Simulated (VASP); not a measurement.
# Al3BP2 (P4/mmm) in VASP: single point with PBE

Aim: the single point of Al3BP2 with PBE.

Program: VASP 6.6.1. These are calculated values, not measurements. Logs are shortened: lines on timing, memory, paths and dates and some standing lists are left out, and cuts for length are marked.

## Step 1: The cell of the first run

The structure is tetragonal, space group P4/mmm (No. 123). The conventional cell has a = 4.573 Å, b = 4.573 Å, c = 7.757 Å, α = 90.00°, β = 90.00°, γ = 90.00°. Within 3.4 Å of Al (site symmetry 4mm) lie 2 Al at 2.51 to 2.74 Å and 4 P at 3.39 Å. Al (site symmetry 4/mmm) has 4 P at 2.29 Å and 2 Al at 2.51 Å within 3.0 Å. B (site symmetry 4/mmm) has 4 P at 2.29 Å within 3.0 Å. Within 3.0 Å of P (site symmetry mmm) lie 2 Al at 2.29 Å and 2 B at 2.29 Å.

The cell was generated, and may not be a known phase.

## Step 2: Single point, PBE

Contents of INCAR:

```
SYSTEM = Al3BP2
ALGO = Normal ; EDIFF = 1E-6
ENCUT = 500 ; GGA = PE
GGA_COMPAT = .False. ; ISIF = 2
ISMEAR = 0 ; LASPH = .True.
LCHARG = .True. ; LELF = .True.
LREAL = .False. ; LVHAR = .True.
LWAVE = .False. ; NBANDS = 20
NELM = 120 ; PREC = Accurate
SIGMA = 0.1
```

Contents of KPOINTS:

```
k-points
0
Gamma
  4 4 2
  0 0 0
```

Contents of POSCAR:

```
Al3BP2
1.0
    4.5727352957      0.0000000000      0.0000000000
    0.0000000000      4.5727352957      0.0000000000
    0.0000000000      0.0000000000      7.7573623749
Al B P
3 1 2
Direct
    0.0000000000      0.0000000000      0.1765129436
    0.0000000000      0.0000000000      0.8234870564
    0.0000000000      0.0000000000      0.5000000000
    0.5000000000      0.5000000000      0.5000000000
    0.0000000000      0.5000000000      0.5000000000
    0.5000000000      0.0000000000      0.5000000000
```

Potentials or basis: VASP PAW PBE potentials, release 64 (Al, B, P).

Command:

```sh
> cat potpaw_PBE.64/Al/POTCAR potpaw_PBE.64/B/POTCAR potpaw_PBE.64/P/POTCAR > POTCAR
> mpirun -np 1 vasp_std > vasp.out
```

OUTCAR:

```text
SYSTEM = Al3BP2
   EDIFF = 1E-6
   ENCUT = 500
   GGA = PE
   ISIF = 2
   ISMEAR = 0
   LASPH = .True.
   LREAL = .False.
   NELM = 120
   PREC = Accurate

 ion  position               nearest neighbor table
   1  0.000  0.000  0.177-   3 2.51   2 2.74
   2  0.000  0.000  0.823-   3 2.51   1 2.74
   3  0.000  0.000  0.500-   5 2.29   6 2.29   5 2.29   6 2.29   1 2.51   2 2.51
   4  0.500  0.500  0.500-   5 2.29   6 2.29   6 2.29   5 2.29
   5  0.000  0.500  0.500-   3 2.29   4 2.29   3 2.29   4 2.29
   6  0.500  0.000  0.500-   3 2.29   4 2.29   4 2.29   3 2.29

  LATTYP: Found a simple tetragonal cell.
 ALAT       =     4.5727352957
 C/A-ratio  =     1.6964380996

  Lattice vectors:

 A1 = (   4.5727352957,   0.0000000000,   0.0000000000)
 A2 = (   0.0000000000,   4.5727352957,   0.0000000000)
 A3 = (   0.0000000000,   0.0000000000,   7.7573623749)

Analysis of symmetry for initial positions (statically):
=====================================================================
 Subroutine PRICEL returns:
 Original cell was already a primitive cell.

 Routine SETGRP: Setting up the symmetry group for a
 simple tetragonal supercell.

 Subroutine GETGRP returns: Found 16 space group operations
 (whereof 16 operations were pure point group operations)
 out of a pool of 16 trial point group operations.

The static configuration has the point symmetry D_4h.

Analysis of symmetry for dynamics (positions and initial velocities):
=====================================================================
 Subroutine PRICEL returns:
 Original cell was already a primitive cell.

 Routine SETGRP: Setting up the symmetry group for a
 simple tetragonal supercell.

 Subroutine GETGRP returns: Found 16 space group operations
 (whereof 16 operations were pure point group operations)
 out of a pool of 16 trial point group operations.

The dynamic configuration has the point symmetry D_4h.

 Subroutine INISYM returns: Found 16 space group operations
 (whereof 16 operations are pure point group operations),
 and found     1 'primitive' translations

----------------------------------------------------------------------------------------

                                     Primitive cell

  volume of cell :     162.2057

  direct lattice vectors                    reciprocal lattice vectors
     4.572735296  0.000000000  0.000000000     0.218687489  0.000000000  0.000000000
     0.000000000  4.572735296  0.000000000     0.000000000  0.218687489  0.000000000
     0.000000000  0.000000000  7.757362375     0.000000000  0.000000000  0.128909796

  length of vectors
     4.572735296  4.572735296  7.757362375     0.218687489  0.218687489  0.128909796

  position of ions in fractional coordinates (direct lattice)
     0.000000000  0.000000000  0.176512944
     0.000000000  0.000000000  0.823487056
     0.000000000  0.000000000  0.500000000
     0.500000000  0.500000000  0.500000000
     0.000000000  0.500000000  0.500000000
     0.500000000  0.000000000  0.500000000

  ion indices of the primitive-cell ions
   primitive index   ion index
                 1           1
                 2           2
                 3           3
                 4           4
                 5           5
                 6           6

----------------------------------------------------------------------------------------

 KPOINTS: k-points

Automatic generation of k-mesh.
 Grid dimensions read from file:
 generate k-points for:    4    4    2

 Generating k-lattice:

  Cartesian coordinates                     Fractional coordinates (reciprocal lattice)
     0.054671872  0.000000000  0.000000000     0.250000000  0.000000000  0.000000000
     0.000000000  0.054671872  0.000000000     0.000000000  0.250000000  0.000000000
     0.000000000  0.000000000  0.064454898     0.000000000  0.000000000  0.500000000

  Length of vectors
     0.054671872  0.054671872  0.064454898

  Shift w.r.t. Gamma in fractional coordinates (k-lattice)
     0.000000000  0.000000000  0.000000000

 Subroutine IBZKPT returns following result:
 ===========================================

 Found     12 irreducible k-points:

 Following reciprocal coordinates:
            Coordinates               Weight
  0.000000  0.000000  0.000000      1.000000
  0.250000  0.000000  0.000000      4.000000
  0.500000  0.000000  0.000000      2.000000
  0.250000  0.250000  0.000000      4.000000
  0.500000  0.250000  0.000000      4.000000
  0.500000  0.500000  0.000000      1.000000
  0.000000  0.000000  0.500000      1.000000
  0.250000  0.000000  0.500000      4.000000
  0.500000  0.000000  0.500000      2.000000
  0.250000  0.250000  0.500000      4.000000
  0.500000  0.250000  0.500000      4.000000
  0.500000  0.500000  0.500000      1.000000
   k-points           NKPTS =     12   k-points in BZ     NKDIM =     12   number of bands    NBANDS=     20
   number of dos      NEDOS =    301   number of ions     NIONS =      6
   total plane-waves  NPLWV =  77760
   dimension x,y,z NGX =    36 NGY =   36 NGZ =   60
   dimension x,y,z NGXF=    72 NGYF=   72 NGZF=  120
   ions per type =               3   1   2
   NGX,Y,Z   is equivalent  to a cutoff of  13.09, 13.09, 12.86 a.u.
   NGXF,Y,Z  is equivalent  to a cutoff of  26.18, 26.18, 25.72 a.u.
 SYSTEM =  Al3BP2
   PREC   = accura    normal or accurate (medium, high low for compatibility)
   ISTART =      0    job   : 0-new  1-cont  2-samecut
   ICHARG =      2    charge: 1-file 2-atom 10-const
   ISPIN  =      1    spin polarized calculation?
   LNONCOLLINEAR =      F non collinear calculations
   LSORBIT =      F    spin-orbit coupling
   LASPH  =      T    aspherical Exc in radial PAW
   ENCUT  =  500.0 eV  36.75 Ry    6.06 a.u.   8.34  8.34 14.14*2*pi/ulx,y,z
   NELM   =    120;   NELMIN=  2; NELMDL= -5     # of ELM steps
   EDIFF  = 0.1E-05   stopping-criterion for ELM
   LREAL  =      F    real-space projection
   EDIFFG = 0.1E-04   stopping-criterion for IOM
   NSW    =      0    number of steps for IOM
   IBRION =     -1    ionic relax: 0-MD 1-quasi-New 2-CG
   NFREE  =      0    steps in history (QN), initial steepest desc. (CG)
   ISIF   =      2    stress and relaxation
   ISYM   =      2    0-nonsym 1-usesym 2-fastsym
   POTIM  = 0.5000    time-step for ionic-motion
   TEBEG  =    0.0;   TEEND  =   0.0 temperature during run
   PSTRESS=    0.0 pullay stress
   NELECT =      22.0000    total number of electrons
   NUPDOWN=      -1.0000    fix difference up-down
   EMIN   =  10.00;   EMAX   =-10.00  energy-range for DOS
   EFERMI =   0.00;   METHOD = LEGACY
   ISMEAR =     0;   SIGMA  =   0.10  broadening in eV -4-tet -1-fermi 0-gaus
   EFERMI_NEDOS =   21; number of points for ismear=-14 and -15
   IALGO  =     38    algorithm
   IMIX   =      4    mixing-type and parameters
     AMIX     =   0.40;   BMIX     =  1.00
     AMIX_MAG =   1.60;   BMIX_MAG =  1.00
  volume/ion in A,a.u.               =      27.03       182.44
  Fermi-wavevector in a.u.,A,eV,Ry     =   0.841125  1.589495  9.625993  0.707491
  Thomas-Fermi vector in A             =   1.955618
   LORBIT       =      0    0 simple, 1 ext, 2 COOP (PROOUT), +10 PAW based schemes
   GGA     = PE    functional components
   LHFCALC =     F    Hartree Fock is set to
   AEXX    =    0.0000 exact exchange contribution
   IVDW    =     0    specifies the selected vdW correction
   LEPSILON=     F    determine dielectric tensor
   LRPA    =     F    only Hartree local field effects (RPA)
 non-spin polarized calculation
 Gauss-broadening in eV      SIGMA  =   0.10
  energy-cutoff  :      500.00
  volume of cell :      162.21
 maximum number of plane-waves:      4145
 NGX is ok and might be reduce to    36

 number of electron      21.9999999 magnetization

 Free energy of the ion-electron system (eV)
  ---------------------------------------------------
  ext. energy  EPLUGINS =         0.00000000
  ---------------------------------------------------
  free energy    TOTEN  =       -23.05643225 eV

  energy without entropy =      -23.05168217  energy(sigma->0) =      -23.05405721

 E-fermi :   2.7566     XC(G=0):  -7.6974

 val. band max:        2.7006676342   @ k =   0.5000   0.5000   0.0000
 cond. band min:       2.8649473573   @ k =   0.5000   0.5000   0.0000
 fundamental gap:      0.1642797231
 Fermi energy:         2.7566460967

 k-point     1 :       0.0000    0.0000    0.0000
  band No.  band energies     occupation
      1     -10.0807      2.00000
      2      -5.9739      2.00000
      3      -3.1098      2.00000
      4      -3.0262      2.00000
      5      -2.8924      2.00000
      6      -2.8924      2.00000
[... 12 lines left out ...]
     19       6.8680      0.00000
     20       7.4684      0.00000

 k-point     2 :       0.2500    0.0000    0.0000
  band No.  band energies     occupation
      1      -9.7031      2.00000
      2      -7.0054      2.00000
      3      -3.3333      2.00000
      4      -2.6980      2.00000
      5      -2.5192      2.00000
      6      -2.4004      2.00000
[... 12 lines left out ...]
     19       6.9183      0.00000
     20       8.0922      0.00000

 k-point     3 :       0.5000    0.0000    0.0000
  band No.  band energies     occupation
      1      -8.6667      2.00000
      2      -8.5470      2.00000
      3      -2.9188      2.00000
      4      -2.1623      2.00000
      5      -2.1180      2.00000
      6      -1.4947      2.00000
[... 12 lines left out ...]
     19       5.9567      0.00000
     20       7.5592      0.00000

 k-point     4 :       0.2500    0.2500    0.0000
  band No.  band energies     occupation
      1      -9.3408      2.00000
      2      -7.2322      2.00000
      3      -4.6538      2.00000
      4      -2.8377      2.00000
      5      -2.3693      2.00000
      6      -2.0266      2.00000
[... 153 lines left out ...]
 k-point    11 :       0.5000    0.2500    0.5000
  band No.  band energies     occupation
      1      -8.3676      2.00000
      2      -8.2940      2.00000
      3      -4.2503      2.00000
      4      -4.2288      2.00000
      5      -2.9661      2.00000
      6      -0.1696      2.00000
[... 12 lines left out ...]
     19       7.3701      0.00000
     20       7.9130      0.00000

 k-point    12 :       0.5000    0.5000    0.5000
  band No.  band energies     occupation
      1      -7.9400      2.00000
      2      -7.9400      2.00000
      3      -5.4012      2.00000
      4      -5.3066      2.00000
      5      -2.6528      2.00000
      6       0.2593      2.00000
[... 12 lines left out ...]
     19       6.9599      0.00000
     20       7.5587      0.00000

------------------------ aborting loop because EDIFF is reached ----------------------------------------

  FORCE on cell =-STRESS in cart. coord.  units (eV):
  Direction    XX          YY          ZZ          XY          YZ          ZX
  --------------------------------------------------------------------------------------
  -------------------------------------------------------------------------------------
  Total       -0.0862084     -0.0862084      0.1349242      0.0000000      0.0000000     -0.0000000
  in kB       -0.8515180     -0.8515180      1.3327053      0.0000000      0.0000000     -0.0000000
  external PRESSURE =      -0.1234436 kB  Pullay stress =       0.0000000 kB

 VOLUME and BASIS-vectors are now :
 -----------------------------------------------------------------------------
  energy-cutoff  :      500.00
  volume of cell :      162.21
      direct lattice vectors                 reciprocal lattice vectors
     4.572735296  0.000000000  0.000000000     0.218687489  0.000000000  0.000000000
     0.000000000  4.572735296  0.000000000     0.000000000  0.218687489  0.000000000
     0.000000000  0.000000000  7.757362375     0.000000000  0.000000000  0.128909796

 POSITION                                       TOTAL-FORCE (eV/Angst)
 -----------------------------------------------------------------------------------
      0.00000      0.00000      1.36927         0.000000      0.000000     -0.022077
      0.00000      0.00000      6.38809        -0.000000     -0.000000      0.022077
      0.00000      0.00000      3.87868         0.000000     -0.000000      0.000000
      2.28637      2.28637      3.87868         0.000000     -0.000000      0.000000
      0.00000      2.28637      3.87868         0.000000     -0.000000      0.000000
      2.28637      0.00000      3.87868         0.000000     -0.000000      0.000000
 -----------------------------------------------------------------------------------
    total drift:                               -0.000000     -0.000000      0.000000

  FREE ENERGIE OF THE ION-ELECTRON SYSTEM (eV)
  ---------------------------------------------------
  free  energy   TOTEN  =       -23.0564322483 eV

  energy  without entropy=      -23.0516821743  energy(sigma->0) =      -23.05405721
```

Run time: 32 s. Hardware: 1 thread of Intel Xeon 8481C, shared host; peak memory 0.27 GiB.

What came out:

| Item | Value |
| --- | --- |
| Free energy | -23.0564 eV |
| Pressure | 0.0 GPa |
| Largest force | 0.022 eV/Å |
| Band gap on the k mesh | zero (bands 11 and 12 overlap by 0.96 eV) |

Forces on the atoms (eV/Å):
```
Al   0.000  0.000 -0.022
Al   0.000  0.000  0.022
Al   0.000  0.000  0.000
B    0.000  0.000  0.000
P    0.000  0.000  0.000
P    0.000  0.000  0.000
```

Stress tensor (GPa, compression positive):
```
-0.09  0.00  0.00
 0.00 -0.09  0.00
 0.00  0.00  0.13
```

Levels at points of the mesh, in eV from the Fermi level:
```csv
k point,band 8,band 9,band 10,band 11,band 12,band 13,band 14,band 15
"(0.00, 0.00, 0.00)",-1.46,-1.46,-0.64,-0.31,-0.13,1.72,1.72,1.88
"(0.50, 0.00, 0.00)",-4.12,-3.05,-0.82,0.16,0.36,2.05,2.15,2.38
"(0.50, 0.50, 0.00)",-2.30,-0.30,-0.30,-0.06,0.11,1.22,1.53,2.24
"(0.00, 0.00, 0.50)",-2.44,-1.45,-1.45,-0.34,0.52,1.00,1.00,1.44
"(0.50, 0.00, 0.50)",-3.22,-2.79,-1.91,0.25,1.07,1.18,1.39,1.52
"(0.50, 0.50, 0.50)",-1.75,-1.63,-0.13,0.11,0.86,0.86,1.48,1.48
```

Caveat: the k points lie up to 0.40 Å⁻¹ apart, too coarse for converged energies and pressures of a metal.

The gap in the log of VASP goes by the Fermi energy; the results here count the filled bands.